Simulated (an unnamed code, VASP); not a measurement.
## Two plane-wave programs on Ir

POSCAR

```
Ir
1.0
    0.0000000000      1.8937549276      1.8937549276
    1.8937549276      0.0000000000      1.8937549276
    1.8937549276      1.8937549276      0.0000000000
Ir
1
Direct
    0.0000000000      0.0000000000      0.0000000000
```

Contents of INCAR.step1:

```
SYSTEM = Ir
PREC = Accurate
ENCUT = 440
ISMEAR = -1
SIGMA = 0.05
LREAL = .FALSE.
LASPH = .TRUE.
NELM = 120
NBANDS = 10
GGA = PE
ALGO = Normal
EDIFF = 1E-5
LWAVE = .TRUE.
LCHARG = .FALSE.
GGA_COMPAT = .FALSE.
```

INCAR.step2

```
SYSTEM = Ir
PREC = Accurate
ENCUT = 440
EDIFF = 1E-8
ISMEAR = -1
SIGMA = 0.05
LREAL = .FALSE.
LASPH = .TRUE.
NELM = 120
ALGO = Normal
ISIF = 2
LWAVE = .FALSE.
LCHARG = .FALSE.
METAGGA = R2SCAN
LMIXTAU = .TRUE.
LEFG = .TRUE.
NBANDS = 10
ISTART = 1
GGA_COMPAT = .FALSE.
```

Contents of KPOINTS:

```
regular mesh
0
G
  15 15 15
  0 0 0
```

Input for the unnamed code:

```yaml
crystal:
  lattice:
    - [0.0, 1.8937549276, 1.8937549276]
    - [1.8937549276, 0.0, 1.8937549276]
    - [1.8937549276, 1.8937549276, 0.0]
  atoms:
    - { symbol: Ir, position: [0.0, 0.0, 0.0] }
kpoints:
  mp_grid: { grid: [15, 15, 15] }
scf:
  occupations: { method: fermi_dirac, width: 0.05 }
hamiltonian:
  xc: r2scan
  pseudopotentials: { kind: paw }
output:
  forces: true
  stress: true
  eigenvalues: true
  efg: { contact_densities: true }
```

Change from the starting cell: functional r2scan, volume scaled by 0.96, PAW files.

Alike in both runs: task electric field gradients; functional r2SCAN; k mesh 15 × 15 × 15; occupations fermi-dirac, width 0.05 eV; no spin polarisation.

|  | VASP | unnamed code |
| --- | --- | --- |
| version | VASP 6.6.1 | unnamed code |
| potentials or method | VASP PAW PBE potentials, release 64 (Ir) | PAW with the unnamed code's default frozen-core files, scalar-relativistic |
| plane-wave cutoff (eV) | 440 | 500 |
| valence electrons in the cell | 9 | 17 |

VASP gave:

| Quantity | Value |
| --- | --- |
| pressure (GPa) | 21.9 |

Question: Estimate the unnamed code's values.

Answer: Pressure (GPa): 18.7.

VASP's potentials were made for PBE, not for r2SCAN. VASP's potentials hold 9 valence electrons a cell and the unnamed code's 17, so a difference there can come from the potentials and not from the codes.

Spin-orbit coupling is off throughout.

Cost of the runs:

- unnamed code: 2.7 s of wall time on 1 thread of an Intel Xeon Platinum 8559C (Emerald Rapids), started by `dft run input.yaml --threads 1 --pin off --max-ram 2048MiB --backend cpu --events-out ev --progress --plain --runs-dir out`.

Each run was timed once on a shared host, so it is rough. A time includes anything else that the run computed. The unnamed code was a development build. These times show the scale of the cost.
